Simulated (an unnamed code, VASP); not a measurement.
H2W12CCl2 in VASP and in the unnamed code

File INCAR:

```
ALGO = Normal ; DIPOL = 0.5 0.5 0.465
EDIFF = 1E-6 ; ENCUT = 520
GGA = PE ; IDIPOL = 3
ISIF = 2 ; ISMEAR = 0
IVDW = 12 ; LASPH = T
LCHARG = F ; LDIPOL = T
LREAL = Auto ; LWAVE = F
NBANDS = 108 ; NELM = 80
PREC = Accurate ; SIGMA = 0.1
```

The input KPOINTS:

```
k-points
0
Gamma
  4 4 1
```

POSCAR

```
H2W12CCl2
1.0
    5.4721979616      0.0000000000      0.0000000000
   -1.8240659872      5.1592377156      0.0000000000
    0.0000000000      0.0000000000     25.3714309258
W Cl C H
12 2 1 2
Direct
    0.2500000000      0.2500000000      0.3153152861
    0.2500000000      0.7500000000      0.3153152861
    0.7500000000      0.2500000000      0.3153152861
    0.7500000000      0.7500000000      0.3153152861
    0.5021419659      0.4991619844      0.4014217671
    0.5009973146     -0.0030631435      0.4011789467
   -0.0009003687      0.5011810830      0.4013087870
   -0.0013577576      0.0021044674      0.4013411952
    0.7486250410      0.7547331833      0.4896847241
    0.7506378563      0.2460913857      0.4899424425
    0.2535252085      0.7496028309      0.4863911585
    0.2489158103      0.2496216486      0.4856802174
    0.4899954112      0.6332598999      0.6658853819
    0.7974642992      0.5129913986      0.5714797332
    0.4805258182      0.4016232737      0.6182965233
    0.4842942338      0.2193242335      0.6352070891
    0.3289142868      0.3854425961      0.5886977513
```

Input for the unnamed code:

```yaml
crystal:
  lattice:
    - [5.4721979616, 0.0, 0.0]
    - [-1.8240659872, 5.1592377156, 0.0]
    - [0.0, 0.0, 25.3714309258]
  atoms:
    - { symbol: W, position: [0.25, 0.25, 0.3153152861] }
    - { symbol: W, position: [0.25, 0.75, 0.3153152861] }
    - { symbol: W, position: [0.75, 0.25, 0.3153152861] }
    - { symbol: W, position: [0.75, 0.75, 0.3153152861] }
    - { symbol: W, position: [0.5021419659, 0.4991619844, 0.4014217671] }
    - { symbol: W, position: [0.5009973146, -0.0030631435, 0.4011789467] }
    - { symbol: W, position: [-0.0009003687, 0.501181083, 0.401308787] }
    - { symbol: W, position: [-0.0013577576, 0.0021044674, 0.4013411952] }
    - { symbol: W, position: [0.748625041, 0.7547331833, 0.4896847241] }
    - { symbol: W, position: [0.7506378563, 0.2460913857, 0.4899424425] }
    - { symbol: W, position: [0.2535252085, 0.7496028309, 0.4863911585] }
    - { symbol: W, position: [0.2489158103, 0.2496216486, 0.4856802174] }
    - { symbol: Cl, position: [0.4899954112, 0.6332598999, 0.6658853819] }
    - { symbol: C, position: [0.4805258182, 0.4016232737, 0.6182965233] }
    - { symbol: Cl, position: [0.7974642992, 0.5129913986, 0.5714797332] }
    - { symbol: H, position: [0.4842942338, 0.2193242335, 0.6352070891] }
    - { symbol: H, position: [0.3289142868, 0.3854425961, 0.5886977513] }
basis:
  ecutwfc: 420
kpoints:
  mp_grid: { grid: [4, 4, 1] }
hamiltonian:
  xc: pbe
  dispersion: d3bj
scf:
  occupations: { method: gaussian, width: 0.1 }
output:
  forces: true
  eigenvalues: true
  write_density: true
  volumetric_format: npy
efield:
  axis: 3
  dipole_correction: true
  ramp_width: 0.04
```

Alike in both runs: task single point; functional PBE; dispersion D3(BJ); k mesh 4 × 4 × 1; occupations gaussian, width 0.1 eV; no spin polarisation.

|  | VASP | unnamed code |
| --- | --- | --- |
| version | VASP 6.6.1 | unnamed code |
| potentials or method | VASP PAW PBE potentials, release 64 (W_sv, Cl, C, H) | scalar-relativistic, plane waves, PAW |
| plane-wave cutoff (eV) | 520 | 420 |
| valence electrons in the cell | 188 | 188 |

The unnamed code gave:

* gap on the k mesh at the Fermi level (eV): none
* rms of the force components (eV/Å): 0.035

Task: Estimate VASP's values.

Result: gap on the k mesh at the Fermi level (eV): none; rms of the force components (eV/Å): 0.046.

A gap of «none» marks a metal or a gap that the smearing closes.

Spin-orbit coupling is off throughout.

Cost of the runs:

|  | VASP | unnamed code |
| --- | --- | --- |
| wall time | not given | 19 s |
| run on | 1 core | 4 threads |
| processor | Intel Xeon (Emerald Rapids) | Arm Neoverse V2 |
| launch command | `mpirun -np 1 vasp_std > vasp.out` | `dft run input.yaml --threads 4 --pin off --max-ram 10240MiB --backend cpu --events-out ev --progress --plain --runs-dir out` |

Each time is that of a single run on a shared host, so it is rough. A run may also have computed things that aren't shown. The unnamed code was a development build. These times show the scale of the cost.
